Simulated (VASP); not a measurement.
Here is a VASP 6.6.1 calculation.

Contents of INCAR:

```
ALGO     = Normal         # electronic algorithm
EDIFF    = 1E-6           # SCF threshold, eV
ENCUT    = 500            # plane-wave cutoff, eV
GGA      = PE             # functional
GGA_COMPAT= F            
ISIF     = 2              # what is computed and relaxed
ISMEAR   = 0              # smearing method
LASPH    = T              # aspherical terms in the spheres
LCHARG   = F              # write CHGCAR
LREAL    = F              # projectors in reciprocal space
LWAVE    = F              # write WAVECAR
NBANDS   = 42             # bands
NELM     = 120            # most SCF steps
PREC     = Accurate       # precision mode
SIGMA    = 0.2            # smearing width, eV
```

File KPOINTS:

```
k-points
0
Gamma
  5 5 1
```

POSCAR

```
Si6As
1.0
    3.8396321644      0.0000000000      0.0000000000
   -1.9198160822      3.3252189956      0.0000000000
    0.0000000000      0.0000000000     23.5466102373
Si As
12 2
Direct
    0.6666666667      0.3333333333      0.7143753383
    0.6666666667      0.3333333333      0.6145587052
    0.0000000000      0.0000000000      0.7480241857
    0.3333333333      0.6666666667      0.2856246617
    0.3333333333      0.6666666667      0.3854412948
    0.0000000000      0.0000000000      0.2519758143
    0.3333333333      0.6666666667      0.9830247496
    0.3333333333      0.6666666667      0.8824711472
    0.6666666667      0.3333333333      0.0169752504
    0.6666666667      0.3333333333      0.1175288528
    0.0000000000      0.0000000000      0.1514273886
    0.0000000000      0.0000000000      0.8485726114
    0.3333333333      0.6666666667      0.5701950095
    0.6666666667      0.3333333333      0.4298049905
```

Potentials or basis: VASP PAW PBE potentials, release 64 (Si, As).

Launch:

```sh
$ cat potpaw_PBE.64/Si/POTCAR potpaw_PBE.64/As/POTCAR > POTCAR
$ mpirun -np 1 vasp_std > vasp.out
```

Q: What does it give for the pressure?

A: 0.0 GPa.

Q: Estimate the largest force.

A: 0.096 eV/Å.

Q: What does it give for the band gap on the k mesh?

A: 0.82 eV (least direct gap 1.17 eV).

Forces in eV/Å, atoms in the order of the input:
```
Si   0.000  0.000  0.011
Si   0.000  0.000  0.096
Si   0.000  0.000 -0.004
Si   0.000  0.000 -0.011
Si   0.000  0.000 -0.096
Si   0.000  0.000  0.004
Si   0.000  0.000  0.012
Si   0.000  0.000 -0.001
Si   0.000  0.000 -0.012
Si   0.000  0.000  0.001
Si   0.000  0.000 -0.019
Si   0.000  0.000  0.019
As   0.000  0.000 -0.052
As   0.000  0.000  0.052
```

Caveat: this functional lacks dispersion, which binds layers or chains, so the pressure and a relaxed spacing across them are unreliable. A k mesh can miss the band edges.

Time and hardware: the PBE single point behind this (14 atoms in its input) needed 1.8 min (wall time) on one MPI rank of Intel Xeon (Emerald Rapids). The host was shared with other jobs.
